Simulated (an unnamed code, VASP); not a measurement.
# One calculation of HfN, two programs

Contents of POSCAR:

```
HfN
1.0
    0.0000000000      2.1912300000      2.1912300000
    2.1912300000      0.0000000000      2.1912300000
    2.1912300000      2.1912300000      0.0000000000
Hf N
1 1
Direct
    0.0000000000      0.0000000000      0.0000000000
    0.5000000000      0.5000000000      0.5000000000
```

Contents of INCAR.step1:

```
SYSTEM = HfN
ALGO     = Normal         ! electronic algorithm
EDIFF    = 1E-4           ! SCF threshold, eV
ENCUT    = 520            ! plane-wave cutoff, eV
GGA      = PE             ! functional
ISMEAR   = 0              ! smearing method
LASPH    = .TRUE.         ! aspherical terms in the spheres
LCHARG   = .FALSE.        ! write CHGCAR
LREAL    = .FALSE.        ! projectors in reciprocal space
LWAVE    = .TRUE.         ! write WAVECAR
NBANDS   = 14             ! bands
NELM     = 60             ! most SCF steps
PREC     = Accurate       ! precision mode
SIGMA    = 0.15           ! smearing width, eV
```

INCAR.step2

```
SYSTEM = HfN
ALGO     = Normal         ! electronic algorithm
EDIFF    = 1E-6           ! SCF threshold, eV
ENCUT    = 520            ! plane-wave cutoff, eV
ISIF     = 2              ! what is computed and relaxed
ISMEAR   = 0              ! smearing method
ISTART   = 1            
LASPH    = .TRUE.         ! aspherical terms in the spheres
LCHARG   = .FALSE.        ! write CHGCAR
LMIXTAU  = .TRUE.       
LREAL    = .FALSE.        ! projectors in reciprocal space
LWAVE    = .FALSE.        ! write WAVECAR
METAGGA  = R2SCAN         ! meta-GGA
NBANDS   = 14             ! bands
NELM     = 60             ! most SCF steps
PREC     = Accurate       ! precision mode
SIGMA    = 0.15           ! smearing width, eV
```

Contents of KPOINTS:

```
k-points
0
G
  18 18 18
  0 0 0
```

Input for the unnamed code:

```yaml
crystal:
  lattice:
    - [0.0, 2.19123, 2.19123]
    - [2.19123, 0.0, 2.19123]
    - [2.19123, 2.19123, 0.0]
  atoms:
    - { symbol: Hf, position: [0.0, 0.0, 0.0] }
    - { symbol: "N", position: [0.5, 0.5, 0.5] }
basis:
  ecutwfc: 500
kpoints:
  mp_grid: { grid: [18, 18, 18] }
hamiltonian:
  xc: r2scan
scf:
  occupations: { method: gaussian, width: 0.15 }
output:
  forces: true
  stress: true
  eigenvalues: true
```

Change from the starting cell: strain -0.030 along x and y, -0.030 along z, atoms carried along.

Alike in both runs: task single point; functional r2SCAN; k mesh 18 × 18 × 18; occupations gaussian, width 0.15 eV; no spin polarisation.

|  | VASP | unnamed code |
| --- | --- | --- |
| version | VASP 6.6.1 | unnamed code |
| potentials or method | VASP PAW PBE potentials, release 64 (Hf_pv, N) | scalar-relativistic, plane waves, PAW |
| plane-wave cutoff (eV) | 520 | 500 |
| valence electrons in the cell | 15 | 31 |

VASP gave:

- gap on the k mesh at the Fermi level (eV): none
- pressure (GPa): 30.5

Which values does the unnamed code return?

gap on the k mesh at the Fermi level (eV): none; pressure (GPa): 33.3.

VASP's potentials were made for PBE, not for r2SCAN. A gap of «none» marks a metal or a gap that the smearing closes. Both programs put the cell under a high pressure, so it lies far from rest at this level. VASP's potentials hold 15 valence electrons a cell and the unnamed code's 31, so a difference there can come from the potentials and not from the codes.

Spin-orbit coupling is off throughout.

How long it took:

- unnamed code: 21 s of wall time on 1 thread of an Intel Xeon at 2.5 GHz (Skylake/Cascade Lake), started by `dft run input.yaml --threads 1 --pin off --max-ram 2560MiB --backend cpu --events-out ev --progress --plain --runs-dir out`.

Each time is that of a single run on a shared host, so it is rough. A run may also have computed things that aren't shown. The unnamed code was a development build.
